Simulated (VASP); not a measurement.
# Fe (Im-3m) in VASP: a series of runs

Fe is run at these levels: PBE; tasks: single point.

All numbers are computed with VASP 6.6.1; they aren't measurements. Logs are shortened: lines on timing, memory, paths and dates and some standing lists are left out, and cuts for length are marked.

## (1) The cell of the first run

It takes space group Im-3m (No. 229, cubic). Conventional cell: a = 2.762 Å, b = 2.762 Å, c = 2.762 Å, α = 90.00°, β = 90.00°, γ = 90.00°. Within 3.2 Å of Fe (site symmetry m-3m) lie 14 Fe at 2.39 to 2.76 Å.

## (2) Single point, PBE

Input file INCAR:

```
ALGO = Normal ; EDIFF = 1E-6
ENCUT = 600 ; GGA = PE
GGA_COMPAT = False ; ISIF = 2
ISMEAR = -1 ; LASPH = True
LCHARG = True ; LELF = True
LREAL = False ; LVHAR = True
LWAVE = False ; NBANDS = 10
NELM = 120 ; PREC = Accurate
SIGMA = 0.3
```

Input file KPOINTS:

```
k-points
0
Gamma
  16 16 16
```

Input file POSCAR:

```
Fe
1.0
   -1.3807996972      1.3807996972      1.3807996972
    1.3807996972     -1.3807996972      1.3807996972
    1.3807996972      1.3807996972     -1.3807996972
Fe
1
Direct
    0.0000000000      0.0000000000      0.0000000000
```

Potentials or basis: VASP PAW PBE potentials, release 64 (Fe).

Started as:

```console
$ cat potpaw_PBE.64/Fe/POTCAR > POTCAR
$ mpirun -np 1 vasp_std > vasp.out
```

OUTCAR:

```text
EDIFF = 1E-6
   ENCUT = 600
   GGA = PE
   ISIF = 2
   ISMEAR = -1
   LASPH = True
   LREAL = False
   NELM = 120
   PREC = Accurate

 ion  position               nearest neighbor table
   1  0.000  0.000  0.000-

  LATTYP: Found a body centered cubic cell.
 ALAT       =     2.7615993944

  Lattice vectors:

 A1 = (  -1.3807996972,   1.3807996972,   1.3807996972)
 A2 = (   1.3807996972,  -1.3807996972,   1.3807996972)
 A3 = (   1.3807996972,   1.3807996972,  -1.3807996972)

Analysis of symmetry for initial positions (statically):
=====================================================================
 Subroutine PRICEL returns:
 Original cell was already a primitive cell.

 Routine SETGRP: Setting up the symmetry group for a
 body centered cubic supercell.

 Subroutine GETGRP returns: Found 48 space group operations
 (whereof 48 operations were pure point group operations)
 out of a pool of 48 trial point group operations.

The static configuration has the point symmetry O_h .

Analysis of symmetry for dynamics (positions and initial velocities):
=====================================================================
 Subroutine PRICEL returns:
 Original cell was already a primitive cell.

 Routine SETGRP: Setting up the symmetry group for a
 body centered cubic supercell.

 Subroutine GETGRP returns: Found 48 space group operations
 (whereof 48 operations were pure point group operations)
 out of a pool of 48 trial point group operations.

The dynamic configuration has the point symmetry O_h .

 Subroutine INISYM returns: Found 48 space group operations
 (whereof 48 operations are pure point group operations),
 and found     1 'primitive' translations

----------------------------------------------------------------------------------------

                                     Primitive cell

  volume of cell :      10.5306

  direct lattice vectors                    reciprocal lattice vectors
    -1.380799697  1.380799697  1.380799697     0.000000000  0.362109002  0.362109002
     1.380799697 -1.380799697  1.380799697     0.362109002  0.000000000  0.362109002
     1.380799697  1.380799697 -1.380799697     0.362109002  0.362109002  0.000000000

  length of vectors
     2.391615231  2.391615231  2.391615231     0.512099461  0.512099461  0.512099461

  position of ions in fractional coordinates (direct lattice)
     0.000000000  0.000000000  0.000000000
[... 78 lines left out ...]
   EDIFFG = 0.1E-04   stopping-criterion for IOM
   NSW    =      0    number of steps for IOM
   IBRION =     -1    ionic relax: 0-MD 1-quasi-New 2-CG
   NFREE  =      0    steps in history (QN), initial steepest desc. (CG)
   ISIF   =      2    stress and relaxation
   ISYM   =      2    0-nonsym 1-usesym 2-fastsym
   POTIM  = 0.5000    time-step for ionic-motion
   TEBEG  =    0.0;   TEEND  =   0.0 temperature during run
   PSTRESS=    0.0 pullay stress
   NELECT =       8.0000    total number of electrons
   NUPDOWN=      -1.0000    fix difference up-down
   EMIN   =  10.00;   EMAX   =-10.00  energy-range for DOS
   EFERMI =   0.00;   METHOD = LEGACY
   ISMEAR =    -1;   SIGMA  =   0.30  broadening in eV -4-tet -1-fermi 0-gaus
   EFERMI_NEDOS =   21; number of points for ismear=-14 and -15
   IALGO  =     38    algorithm
   IMIX   =      4    mixing-type and parameters
     AMIX     =   0.40;   BMIX     =  1.00
     AMIX_MAG =   1.60;   BMIX_MAG =  1.00
  volume/ion in A,a.u.               =      10.53        71.06
  Fermi-wavevector in a.u.,A,eV,Ry     =   1.493783  2.822840 30.359868  2.231387
  Thomas-Fermi vector in A             =   2.606139
   LORBIT       =      0    0 simple, 1 ext, 2 COOP (PROOUT), +10 PAW based schemes
   GGA     = PE    functional components
   LHFCALC =     F    Hartree Fock is set to
   AEXX    =    0.0000 exact exchange contribution
   IVDW    =     0    specifies the selected vdW correction
   LEPSILON=     F    determine dielectric tensor
   LRPA    =     F    only Hartree local field effects (RPA)
 non-spin polarized calculation
  energy-cutoff  :      600.00
  volume of cell :       10.53
 maximum number of plane-waves:       370
   NGX =  9   NGY =  9   NGZ =  9

 number of electron       7.9999995 magnetization

 Free energy of the ion-electron system (eV)
  ---------------------------------------------------
  ext. energy  EPLUGINS =         0.00000000
  ---------------------------------------------------
  free energy    TOTEN  =        -8.17265001 eV

  energy without entropy =       -7.47646508  energy(sigma->0) =       -7.82455755

 E-fermi :   6.7139     XC(G=0): -13.5926

 val. band max:        6.7100159114   @ k =   0.1875   0.1250   0.1250
 cond. band min:       6.7157556251   @ k =   0.1250   0.0000   0.0000
 fundamental gap:      0.0057397137
 Fermi energy:         6.7138757807

 k-point     1 :       0.0000    0.0000    0.0000
  band No.  band energies     occupation
      1      -2.1757      2.00000
      2       4.9558      1.99431
      3       4.9558      1.99431
      4       4.9558      1.99431
      5       6.6970      1.02810
      6       6.6970      1.02809
      7      32.3058      0.00000
      8      32.3058      0.00000
      9      32.3058      0.00000
     10      38.0785      0.00000
[... 287 lines left out ...]
 k-point    24 :       0.2500    0.1875   -0.0000
  band No.  band energies     occupation
      1       2.2507      2.00000
      2       3.8738      1.99985
      3       4.3473      1.99925
      4       6.4182      1.45637
      5       7.0333      0.51284
      6       8.5984      0.00373
      7      19.9091      0.00000
      8      22.0329      0.00000
      9      28.3177      0.00000
     10      33.7254      0.00000

 [... further k-points ...]

------------------------ aborting loop because EDIFF is reached ----------------------------------------

  FORCE on cell =-STRESS in cart. coord.  units (eV):
  Direction    XX          YY          ZZ          XY          YZ          ZX
  --------------------------------------------------------------------------------------
  -------------------------------------------------------------------------------------
  Total        0.3307512      0.3307512      0.3307512     -0.0000000     -0.0000000      0.0000000
  in kB       50.3222334     50.3222334     50.3222334     -0.0000000     -0.0000000      0.0000000
  external PRESSURE =      50.3222334 kB  Pullay stress =       0.0000000 kB

 VOLUME and BASIS-vectors are now :
 -----------------------------------------------------------------------------
  energy-cutoff  :      600.00
  volume of cell :       10.53
      direct lattice vectors                 reciprocal lattice vectors
    -1.380799697  1.380799697  1.380799697     0.000000000  0.362109002  0.362109002
     1.380799697 -1.380799697  1.380799697     0.362109002  0.000000000  0.362109002
     1.380799697  1.380799697 -1.380799697     0.362109002  0.362109002  0.000000000

 POSITION                                       TOTAL-FORCE (eV/Angst)
 -----------------------------------------------------------------------------------
      0.00000      0.00000      0.00000        -0.000000      0.000000      0.000000
 -----------------------------------------------------------------------------------
    total drift:                                0.000000      0.000000      0.000000

  FREE ENERGIE OF THE ION-ELECTRON SYSTEM (eV)
  ---------------------------------------------------
  free  energy   TOTEN  =        -8.1726500111 eV

  energy  without entropy=       -7.4764650850  energy(sigma->0) =       -7.82455755
```

OSZICAR:

```text
N       E                     dE             d eps       ncg     rms          rms(c)
DAV:   1     0.205059697178E+02    0.20506E+02   -0.48003E+03  3038   0.118E+03
DAV:   2    -0.897642384577E+01   -0.29482E+02   -0.27987E+02  2936   0.143E+02
DAV:   3    -0.958030533650E+01   -0.60388E+00   -0.59712E+00  3186   0.256E+01
DAV:   4    -0.958295216012E+01   -0.26468E-02   -0.26462E-02  3126   0.159E+00
DAV:   5    -0.958297046298E+01   -0.18303E-04   -0.18302E-04  3148   0.129E-01    0.120E+01
DAV:   6    -0.828235077728E+01    0.13006E+01   -0.11018E+01  3132   0.522E+01    0.230E+00
DAV:   7    -0.819138422041E+01    0.90967E-01   -0.59081E-01  3178   0.117E+01    0.112E+00
DAV:   8    -0.817541990015E+01    0.15964E-01   -0.15166E-02  4334   0.124E+00    0.367E-01
DAV:   9    -0.817264848914E+01    0.27714E-02   -0.13256E-03  3074   0.334E-01    0.661E-02
DAV:  10    -0.817265412922E+01   -0.56401E-05   -0.86284E-06  3208   0.319E-02    0.201E-02
DAV:  11    -0.817264978405E+01    0.43452E-05   -0.20399E-07  1676   0.832E-03    0.213E-03
DAV:  12    -0.817265001113E+01   -0.22708E-06   -0.84938E-09  1518   0.113E-03
   1 F= -.81726500E+01 E0= -.78245575E+01  d E =-.696185E+00
```

stdout:

```text
POSCAR found type information on POSCAR Fe
 POSCAR found :  1 types and       1 ions
 scaLAPACK will be used
 LDA part: xc-table for (Slater+PW92), standard interpolation
 POSCAR, INCAR and KPOINTS ok, starting setup
 FFT: planning ... GRIDC
 FFT: planning ... GRID_SOFT
 FFT: planning ... GRID
 WAVECAR not read
 entering main loop
```

It took 20 s on 1 thread of Intel Xeon 8259CL, shared host; peak memory 0.14 GiB.

What came out:

* Free energy: -8.1727 eV
* Pressure: 5.0 GPa
* Band gap on the k mesh: zero (band 4 reaches 7.77 eV, above the bottom of band 5 at 5.74 eV)

Caveat: the run has no spin polarisation.

## (3) Single point, PBE

Input file INCAR:

```
ALGO = Normal
EDIFF = 1E-6
ENCUT = 600
GGA = PE
GGA_COMPAT = False
ISIF = 2
ISMEAR = -1
LASPH = True
LCHARG = True
LELF = True
LREAL = False
LVHAR = True
LWAVE = False
NBANDS = 10
NELM = 120
PREC = Accurate
SIGMA = 0.6
```

KPOINTS is that of step 2.

POSCAR is that of step 2.

Potentials or basis: VASP PAW PBE potentials, release 64 (Fe).

Started as:

```console
$ cat potpaw_PBE.64/Fe/POTCAR > POTCAR
$ mpirun -np 1 vasp_std > vasp.out
```

OUTCAR:

```text
EDIFF = 1E-6
   ENCUT = 600
   GGA = PE
   ISIF = 2
   ISMEAR = -1
   LASPH = True
   LREAL = False
   NELM = 120
   PREC = Accurate

 ion  position               nearest neighbor table
   1  0.000  0.000  0.000-

  LATTYP: Found a body centered cubic cell.
 ALAT       =     2.7615993944

  Lattice vectors:

 A1 = (  -1.3807996972,   1.3807996972,   1.3807996972)
 A2 = (   1.3807996972,  -1.3807996972,   1.3807996972)
 A3 = (   1.3807996972,   1.3807996972,  -1.3807996972)

Analysis of symmetry for initial positions (statically):
=====================================================================
 Subroutine PRICEL returns:
 Original cell was already a primitive cell.

 Routine SETGRP: Setting up the symmetry group for a
 body centered cubic supercell.

 Subroutine GETGRP returns: Found 48 space group operations
 (whereof 48 operations were pure point group operations)
 out of a pool of 48 trial point group operations.

The static configuration has the point symmetry O_h .

Analysis of symmetry for dynamics (positions and initial velocities):
=====================================================================
 Subroutine PRICEL returns:
 Original cell was already a primitive cell.

 Routine SETGRP: Setting up the symmetry group for a
 body centered cubic supercell.

 Subroutine GETGRP returns: Found 48 space group operations
 (whereof 48 operations were pure point group operations)
 out of a pool of 48 trial point group operations.

The dynamic configuration has the point symmetry O_h .

 Subroutine INISYM returns: Found 48 space group operations
 (whereof 48 operations are pure point group operations),
 and found     1 'primitive' translations

----------------------------------------------------------------------------------------

                                     Primitive cell

[... 110 lines left out ...]
  Fermi-wavevector in a.u.,A,eV,Ry     =   1.493783  2.822840 30.359868  2.231387
  Thomas-Fermi vector in A             =   2.606139
   LORBIT       =      0    0 simple, 1 ext, 2 COOP (PROOUT), +10 PAW based schemes
   GGA     = PE    functional components
   LHFCALC =     F    Hartree Fock is set to
   AEXX    =    0.0000 exact exchange contribution
   IVDW    =     0    specifies the selected vdW correction
   LEPSILON=     F    determine dielectric tensor
   LRPA    =     F    only Hartree local field effects (RPA)
 non-spin polarized calculation
  energy-cutoff  :      600.00
  volume of cell :       10.53
 maximum number of plane-waves:       370
   NGX =  9   NGY =  9   NGZ =  9

 number of electron       7.9999995 magnetization

 Free energy of the ion-electron system (eV)
  ---------------------------------------------------
  ext. energy  EPLUGINS =         0.00000000
  ---------------------------------------------------
  free energy    TOTEN  =        -9.03863835 eV

  energy without entropy =       -6.99829485  energy(sigma->0) =       -8.01846660

 E-fermi :   6.8055     XC(G=0): -13.5870

 val. band max:        6.8027743948   @ k =   0.1875   0.1250   0.1250
 cond. band min:       6.8079629641   @ k =   0.1250   0.0000   0.0000
 fundamental gap:      0.0051885693
 Fermi energy:         6.8055287305

 k-point     1 :       0.0000    0.0000    0.0000
  band No.  band energies     occupation
      1      -2.1696      2.00000
      2       5.0377      1.90019
      3       5.0377      1.90019
      4       5.0377      1.90018
      5       6.7891      1.01371
      6       6.7891      1.01371
      7      32.2996      0.00000
      8      32.2996      0.00000
      9      32.2996      0.00000
     10      38.0929      0.00000
[... 287 lines left out ...]
 k-point    24 :       0.2500    0.1875   -0.0000
  band No.  band energies     occupation
      1       2.2817      1.99894
      2       3.9412      1.98325
      3       4.4093      1.96381
      4       6.5081      1.24288
      5       7.1273      0.73811
      6       8.6792      0.08436
      7      19.9481      0.00000
      8      22.0609      0.00000
      9      28.3358      0.00000
     10      33.7380      0.00000

 [... further k-points ...]

------------------------ aborting loop because EDIFF is reached ----------------------------------------

  FORCE on cell =-STRESS in cart. coord.  units (eV):
  Direction    XX          YY          ZZ          XY          YZ          ZX
  --------------------------------------------------------------------------------------
  -------------------------------------------------------------------------------------
  Total        1.0322898      1.0322898      1.0322898      0.0000000      0.0000000      0.0000000
  in kB      157.0580448    157.0580448    157.0580448      0.0000000      0.0000000      0.0000000
  external PRESSURE =     157.0580448 kB  Pullay stress =       0.0000000 kB

 VOLUME and BASIS-vectors are now :
 -----------------------------------------------------------------------------
  energy-cutoff  :      600.00
  volume of cell :       10.53
      direct lattice vectors                 reciprocal lattice vectors
    -1.380799697  1.380799697  1.380799697     0.000000000  0.362109002  0.362109002
     1.380799697 -1.380799697  1.380799697     0.362109002  0.000000000  0.362109002
     1.380799697  1.380799697 -1.380799697     0.362109002  0.362109002  0.000000000

 POSITION                                       TOTAL-FORCE (eV/Angst)
 -----------------------------------------------------------------------------------
      0.00000      0.00000      0.00000        -0.000000      0.000000      0.000000
 -----------------------------------------------------------------------------------
    total drift:                                0.000000     -0.000000      0.000000

  FREE ENERGIE OF THE ION-ELECTRON SYSTEM (eV)
  ---------------------------------------------------
  free  energy   TOTEN  =        -9.0386383463 eV

  energy  without entropy=       -6.9982948477  energy(sigma->0) =       -8.01846660
```

OSZICAR:

```text
N       E                     dE             d eps       ncg     rms          rms(c)
DAV:   1     0.201619960305E+02    0.20162E+02   -0.48003E+03  3038   0.118E+03
DAV:   2    -0.976081681478E+01   -0.29923E+02   -0.28184E+02  2936   0.144E+02
DAV:   3    -0.103629924029E+02   -0.60218E+00   -0.59612E+00  3186   0.256E+01
DAV:   4    -0.103656306774E+02   -0.26383E-02   -0.26378E-02  3126   0.159E+00
DAV:   5    -0.103656489321E+02   -0.18255E-04   -0.18253E-04  3148   0.129E-01    0.121E+01
DAV:   6    -0.914934710525E+01    0.12163E+01   -0.10203E+01  3132   0.504E+01    0.278E+00
DAV:   7    -0.905777321749E+01    0.91574E-01   -0.56810E-01  3176   0.117E+01    0.143E+00
DAV:   8    -0.904078767651E+01    0.16986E-01   -0.15862E-02  4338   0.127E+00    0.424E-01
DAV:   9    -0.903863767052E+01    0.21500E-02   -0.97053E-04  3066   0.321E-01    0.779E-02
DAV:  10    -0.903864059387E+01   -0.29233E-05   -0.46300E-06  3204   0.241E-02    0.151E-02
DAV:  11    -0.903863812454E+01    0.24693E-05   -0.30255E-07  1670   0.925E-03    0.221E-03
DAV:  12    -0.903863834632E+01   -0.22178E-06   -0.64806E-09  1512   0.947E-04
   1 F= -.90386383E+01 E0= -.80184666E+01  d E =-.204034E+01
```

stdout:

```text
POSCAR found type information on POSCAR Fe
 POSCAR found :  1 types and       1 ions
 scaLAPACK will be used
 LDA part: xc-table for (Slater+PW92), standard interpolation
 POSCAR, INCAR and KPOINTS ok, starting setup
 FFT: planning ... GRIDC
 FFT: planning ... GRID_SOFT
 FFT: planning ... GRID
 WAVECAR not read
 entering main loop
```

It took 22 s on 1 thread of Intel Xeon 8259CL, shared host; peak memory 0.14 GiB.

Results:

```
Free energy            : -9.0386 eV
Pressure               : 15.7 GPa
Band gap on the k mesh : zero (band 4 reaches 7.87 eV, above the bottom of band 5 at 5.82 eV)
```

Caveat: the run has no spin polarisation.

## (4) Single point, PBE

Input file INCAR:

```
SYSTEM = Fe
  ALGO = Normal
  EDIFF = 1E-6
  ENCUT = 600
  GGA = PE
  GGA_COMPAT = .FALSE.
  ISIF = 2
  ISMEAR = -1
  LASPH = .TRUE.
  LCHARG = .TRUE.
  LELF = .TRUE.
  LREAL = .FALSE.
  LVHAR = .TRUE.
  LWAVE = .FALSE.
  NBANDS = 10
  NELM = 120
  PREC = Accurate
  SIGMA = 1.0
```

Input file KPOINTS:

```
k-points
0
G
  16 16 16
  0 0 0
```

POSCAR is that of step 3.

Started as:

```console
$ cat potpaw_PBE.64/Fe/POTCAR > POTCAR
$ mpirun -np 1 vasp_std > vasp.out
```

Wall time 25 s (1 thread of Intel Xeon 8259CL, shared host); peak memory 0.14 GiB.

It converged, with:

| Item | Value |
| --- | --- |
| Free energy | -10.6323 eV |
| Pressure | 34.3 GPa |
| Band gap on the k mesh | zero (band 4 reaches 8.03 eV, above the bottom of band 5 at 5.96 eV) |

Levels at points of the mesh, in eV from the Fermi level:
```csv
k point,band 2,band 3,band 4,band 5,band 6,band 7
"(0.00, 0.00, 0.00)",-1.89,-1.89,-1.89,-0.12,-0.12,25.23
"(0.50, 0.00, 0.00)",-3.21,-0.14,0.14,0.16,1.30,8.35
"(0.50, 0.50, 0.50)",-4.82,0.97,0.97,0.97,10.23,10.23
```

Caveat: the run has no spin polarisation.

(Continued in part 2 of 2.)
